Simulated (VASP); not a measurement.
Runs of VASP 6.6.1 on Ir. The structure is that of space group P6_3/mmc (No. 194), or close to it. The cells are those of the table. This isn't the form of Ir at room conditions, which is fcc.

```tsv
task	cell	gap on the mesh (eV)	pressure (GPa)
single point	a = 2.701, b = 2.701, c = 4.381 Å, angles 90.0, 90.0, 120.0°, 2 atoms	none	(a)
relaxation of cell and atoms	relaxed to 40 GPa from a = 2.710, b = 2.710, c = 4.425 Å, angles 90.0, 90.0, 120.0°, 2 atoms	none	40.0
single point	a = 2.748, b = 2.748, c = 4.453 Å, angles 90.0, 90.0, 120.0°, 2 atoms	none	0.4
single point	a = 2.633, b = 2.633, c = 4.275 Å, angles 90.0, 90.0, 120.0°, 2 atoms	none	61.4
```

Alike in all rows: level PBE; potentials or basis VASP PAW PBE potentials, release 64 (Ir); no spin polarisation; k mesh 9 × 9 × 5; cutoff (eV) 500; smearing methfessel-paxton 0.1 eV.

**Question.** Fill in the values left out.

**Answer.** (a) 20.7.

Caveats: spin-orbit coupling is left out, which moves the levels of the heavy elements; the cell stands under pressure (at least some runs); the cell is relaxed towards a set pressure, so the run minimises the enthalpy, not the energy (at least some runs).

A k mesh can miss the band edges, and the runs leave out spin-orbit coupling on Ir.

A gap of «none» marks levels without a gap at the run's occupations.

Wall time of the runs with 2 atoms in the input: PBE single point (3 runs), 12 to 16 s each; PBE cell relaxation, 52 s. They ran on one MPI rank of Intel Xeon (Emerald Rapids) or Intel Xeon 8481C. Launch command: `mpirun -np 1 vasp_std > vasp.out`. The times give a sense of scale, and aren't a controlled comparison. The hosts were shared with other jobs, which can slow a run.
